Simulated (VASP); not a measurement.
# Hf5H2 (P6_3/mmc) in VASP: notebook, part 2 of 2

VASP 6.6.1.

## (3) Relaxation of cell and atoms, PBE

This run uses another cell than the first one, of 15.47 Å³/atom.

The input, INCAR:

```
SYSTEM = Hf5H2
  PREC = Accurate
  ENCUT = 600
  EDIFF = 1E-6
  ISMEAR = 0
  SIGMA = 0.2
  LREAL = .FALSE.
  LASPH = .TRUE.
  NELM = 100
  ALGO = Normal
  ISIF = 3
  LWAVE = .FALSE.
  LCHARG = .FALSE.
  GGA = PE
  IBRION = 2
  NSW = 36
  EDIFFG = -0.08
```

The input, KPOINTS:

```
Automatic mesh
0
G
  6 6 1
  0 0 0
```

The input, POSCAR:

```
Hf5H2
1.0
    3.1500000000      0.0000000000      0.0000000000
   -1.5750000000      2.7279800200      0.0000000000
    0.0000000000      0.0000000000     25.2000000000
Hf H
10 4
Direct
    0.3333333300      0.6666666700      0.0500000000
    0.6666666700      0.3333333300      0.1500000000
    0.3333333300      0.6666666700      0.4500000000
    0.6666666700      0.3333333300      0.3500000000
    0.3333333300      0.6666666700      0.2500000000
    0.6666666700      0.3333333300      0.9500000000
    0.3333333300      0.6666666700      0.8500000000
    0.6666666700      0.3333333300      0.5500000000
    0.3333333300      0.6666666700      0.6500000000
    0.6666666700      0.3333333300      0.7500000000
    0.0000000000      0.0000000000      0.1000000000
    0.0000000000      0.0000000000      0.4000000000
    0.0000000000      0.0000000000      0.9000000000
    0.0000000000      0.0000000000      0.6000000000
```

Potentials or basis: VASP PAW PBE potentials, release 64 (Hf_pv, H).

The run is started by

```
cat potpaw_PBE.64/Hf_pv/POTCAR potpaw_PBE.64/H/POTCAR > POTCAR
mpirun -np 1 vasp_std > vasp.out
```

It took 13 min on 1 thread of Intel Xeon 6975P-C (Granite Rapids), shared host; peak memory 0.49 GiB.

It converged, with:

```
Free energy                           : -113.9962 eV
Relaxed volume                        : 16.44 Å³/atom
Relaxed cell                          : a = 3.214 Å, b = 3.214 Å, c = 25.735 Å, α = 90.00°, β = 90.00°, γ = 120.00°
Space group after relaxing (to 0.1 Å) : P6_3/mmc (No. 194)
Energy gained by relaxing             : 32.7 meV/atom
Ionic steps                           : 5
Pressure after relaxing               : 0.2 GPa
Largest force after relaxing          : 0.045 eV/Å
Band gap on the k mesh                : zero (bands 52 and 53 overlap by 1.10 eV)
```

Forces in eV/Å, atoms in the order of the input:
```
Hf   0.000  0.000  0.023
Hf   0.000  0.000  0.045
Hf   0.000  0.000 -0.023
Hf   0.000  0.000 -0.045
Hf   0.000  0.000  0.000
Hf   0.000  0.000 -0.023
Hf   0.000  0.000 -0.045
Hf   0.000  0.000  0.023
Hf   0.000  0.000  0.045
Hf   0.000  0.000  0.000
H    0.000  0.000  0.032
H    0.000  0.000 -0.032
H    0.000  0.000 -0.032
H    0.000  0.000  0.032
```

Stress tensor (GPa, compression positive):
```
0.12 0.00 0.00
0.00 0.12 0.00
0.00 0.00 0.25
```

Step by step:
```tsv
step	energy change (eV)	largest force (eV/Å)	pressure (GPa)	volume (Å³)
1	0.0000	0.6843	8.41	216.55
2	-0.2189	0.1340	-5.64	243.00
3	-0.4227	0.3067	-0.45	231.64
4	-0.4493	0.1602	-0.16	230.89
5	-0.4582	0.0448	0.16	230.17
```

Final structure:
```
Hf H
1.0
     3.21366    0.00000    0.00000
    -1.60683    2.78311    0.00000
     0.00000    0.00000   25.73523
Hf H
10 4
Direct
  0.33333 0.66667 0.04813
  0.66667 0.33333 0.15171
  0.33333 0.66667 0.45187
  0.66667 0.33333 0.34829
  0.33333 0.66667 0.25000
  0.66667 0.33333 0.95187
  0.33333 0.66667 0.84829
  0.66667 0.33333 0.54813
  0.33333 0.66667 0.65171
  0.66667 0.33333 0.75000
  0.00000 0.00000 0.10012
  0.00000 0.00000 0.39988
  0.00000 0.00000 0.89988
  0.00000 0.00000 0.60012
```

Levels at points of the mesh, in eV from the Fermi level:
| k point | band 48 | band 49 | band 50 | band 51 | band 52 | band 53 | band 54 | band 55 |
| --- | --- | --- | --- | --- | --- | --- | --- | --- |
| (0.00, 0.00, 0.00) | 0.75 | 0.75 | 0.81 | 0.81 | 0.85 | 0.85 | 0.87 | 0.87 |
| (0.50, 0.00, 0.00) | -1.15 | -1.07 | -1.06 | 0.17 | 0.28 | 0.35 | 0.44 | 0.62 |

Caveat: the k points lie up to 0.38 Å⁻¹ apart in the final cell, too coarse for converged energies and pressures of a metal; spin-orbit coupling is left out, which moves the levels of the heavy elements; the relaxation stopped at a loose force limit of 0.08 eV/Å, so its end isn't a converged minimum.

## (4) Relaxation of cell and atoms, PBE

This run uses another cell than the first one, of 15.47 Å³/atom.

The input, INCAR:

```
SYSTEM = Hf5H2
ALGO     = Normal         ! electronic algorithm
EDIFF    = 1E-7           ! SCF threshold, eV
EDIFFG   = -0.08          ! ionic threshold
ENCUT    = 600            ! plane-wave cutoff, eV
GGA      = PE             ! functional
IBRION   = 2              ! ionic algorithm
ISIF     = 3              ! what is computed and relaxed
ISMEAR   = 0              ! smearing method
LASPH    = .True.         ! aspherical terms in the spheres
LCHARG   = .False.        ! write CHGCAR
LREAL    = .False.        ! projectors in reciprocal space
LWAVE    = .False.        ! write WAVECAR
NELM     = 100            ! most SCF steps
NSW      = 36             ! ionic steps
PREC     = Accurate       ! precision mode
SIGMA    = 0.2            ! smearing width, eV
```

The input, KPOINTS:

```
k-points
0
Gamma
  6 6 1
  0 0 0
```

POSCAR, as its differences from that of step 3:

```diff
@@ -18,5 +18,5 @@
     0.6666666700      0.3333333300      0.7500000000
-    0.0000000000      0.0000000000      0.1000000000
-    0.0000000000      0.0000000000      0.4000000000
-    0.0000000000      0.0000000000      0.9000000000
-    0.0000000000      0.0000000000      0.6000000000
+    0.3333333300      0.6666666700      0.1250000000
+    0.3333333300      0.6666666700      0.3750000000
+    0.6666666700      0.3333333300      0.8750000000
+    0.6666666700      0.3333333300      0.6250000000
```

The run is started by

```
cat potpaw_PBE.64/Hf_pv/POTCAR potpaw_PBE.64/H/POTCAR > POTCAR
mpirun -np 1 vasp_std > vasp.out
```

It took 24 min on 1 thread of Intel Xeon 6975P-C (Granite Rapids), shared host; peak memory 0.49 GiB.

The run converged. Its results:

| Property | Result |
| --- | --- |
| Free energy | -114.6756 eV |
| Relaxed volume | 16.93 Å³/atom |
| Relaxed cell | a = 3.212 Å, b = 3.212 Å, c = 26.523 Å, α = 90.00°, β = 90.00°, γ = 120.00° |
| Space group after relaxing (to 0.1 Å) | P6_3/mmc (No. 194) |
| Energy gained by relaxing | 93.7 meV/atom |
| Ionic steps | 9 |
| Pressure after relaxing | 0.0 GPa |
| Largest force after relaxing | 0.059 eV/Å |
| Band gap on the k mesh | zero (bands 52 and 53 overlap by 1.66 eV) |

Forces in eV/Å, atoms in the order of the input:
```
Hf   0.000  0.000  0.053
Hf   0.000  0.000 -0.059
Hf   0.000  0.000 -0.053
Hf   0.000  0.000  0.059
Hf   0.000  0.000  0.000
Hf   0.000  0.000 -0.053
Hf   0.000  0.000  0.059
Hf   0.000  0.000  0.053
Hf   0.000  0.000 -0.059
Hf   0.000  0.000  0.000
H    0.000  0.000 -0.038
H    0.000  0.000  0.038
H    0.000  0.000  0.038
H    0.000  0.000 -0.038
```

Stress tensor (GPa, compression positive):
```
-0.08  0.00  0.00
 0.00 -0.08  0.00
 0.00  0.00  0.28
```

The path:
| step | energy change (eV) | largest force (eV/Å) | pressure (GPa) | volume (Å³) |
| --- | --- | --- | --- | --- |
| 1 | 0.0000 | 1.5238 | 13.26 | 216.55 |
| 2 | -0.5950 | 0.3467 | -8.63 | 259.15 |
| 3 | -1.1230 | 0.6039 | -1.28 | 240.39 |
| 4 | -1.1232 | 0.6126 | -1.05 | 239.90 |
| 5 | -1.2341 | 0.4270 | -0.19 | 237.76 |
| 6 | -1.2733 | 0.2413 | 0.82 | 235.67 |
| 7 | -1.2996 | 0.1632 | -0.46 | 238.15 |
| 8 | -1.3001 | 0.1593 | -0.64 | 238.52 |
| 9 | -1.3113 | 0.0588 | 0.04 | 236.95 |

Final structure:
```cif
data_structure
_symmetry_space_group_name_H-M 'P 1'
_symmetry_Int_Tables_number 1
_cell_length_a 3.2118
_cell_length_b 3.2118
_cell_length_c 26.5235
_cell_angle_alpha 90.000
_cell_angle_beta 90.000
_cell_angle_gamma 120.000
_cell_volume 236.95
loop_
_atom_site_label
_atom_site_type_symbol
_atom_site_fract_x
_atom_site_fract_y
_atom_site_fract_z
_atom_site_occupancy
Hf1 Hf 0.33333 0.66667 0.04689 1
Hf2 Hf 0.66667 0.33333 0.15481 1
Hf3 Hf 0.33333 0.66667 0.45311 1
Hf4 Hf 0.66667 0.33333 0.34519 1
Hf5 Hf 0.33333 0.66667 0.25000 1
Hf6 Hf 0.66667 0.33333 0.95311 1
Hf7 Hf 0.33333 0.66667 0.84519 1
Hf8 Hf 0.66667 0.33333 0.54689 1
Hf9 Hf 0.33333 0.66667 0.65481 1
Hf10 Hf 0.66667 0.33333 0.75000 1
H1 H 0.33333 0.66667 0.12362 1
H2 H 0.33333 0.66667 0.37638 1
H3 H 0.66667 0.33333 0.87638 1
H4 H 0.66667 0.33333 0.62362 1
```

Levels at points of the mesh, in eV from the Fermi level:
| k point | band 50 | band 51 | band 52 | band 53 | band 54 | band 55 |
| --- | --- | --- | --- | --- | --- | --- |
| (0.00, 0.00, 0.00) | 0.82 | 0.85 | 0.85 | 0.87 | 0.87 | 0.88 |
| (0.50, 0.00, 0.00) | -1.04 | -0.20 | 0.02 | 0.34 | 0.64 | 0.92 |

Caveat: the k points lie up to 0.38 Å⁻¹ apart in the final cell, too coarse for converged energies and pressures of a metal; spin-orbit coupling is left out, which moves the levels of the heavy elements; the relaxation stopped at a loose force limit of 0.08 eV/Å, so its end isn't a converged minimum.

## (5) Summary

| cell | k mesh | smearing | gap on the mesh (eV) | pressure (GPa) | relaxed volume (Å³/atom) | largest force (eV/Å) |
| --- | --- | --- | --- | --- | --- | --- |
| relaxed from a = 3.213, b = 3.213, c = 26.592 Å, angles 90.0, 90.0, 120.0°, 14 atoms, atomic positions A | 12 × 12 × 2 | gaussian 0.1 eV | none | 0.0 | 16.91 | 0.01 |
| relaxed from a = 3.150, b = 3.150, c = 25.200 Å, angles 90.0, 90.0, 120.0°, 14 atoms, atomic positions B | 6 × 6 × 1 | gaussian 0.2 eV | none | 0.2 | 16.44 | 0.04 |
| relaxed from a = 3.150, b = 3.150, c = 25.200 Å, angles 90.0, 90.0, 120.0°, 14 atoms, atomic positions C | 6 × 6 × 1 | gaussian 0.2 eV | none | 0.0 | 16.93 | 0.06 |

Alike in all rows: task relaxation of cell and atoms; level PBE; potentials or basis VASP PAW PBE potentials, release 64 (Hf_pv, H); no spin polarisation; cutoff (eV) 600.

Caveats: some runs use coarse meshes; spin-orbit coupling is left out, which moves the levels of the heavy elements; the relaxation stopped at a loose force limit of 0.08 eV/Å, so its end isn't a converged minimum (at least some runs).

Absolute energies hang on the potentials; compare differences alone.
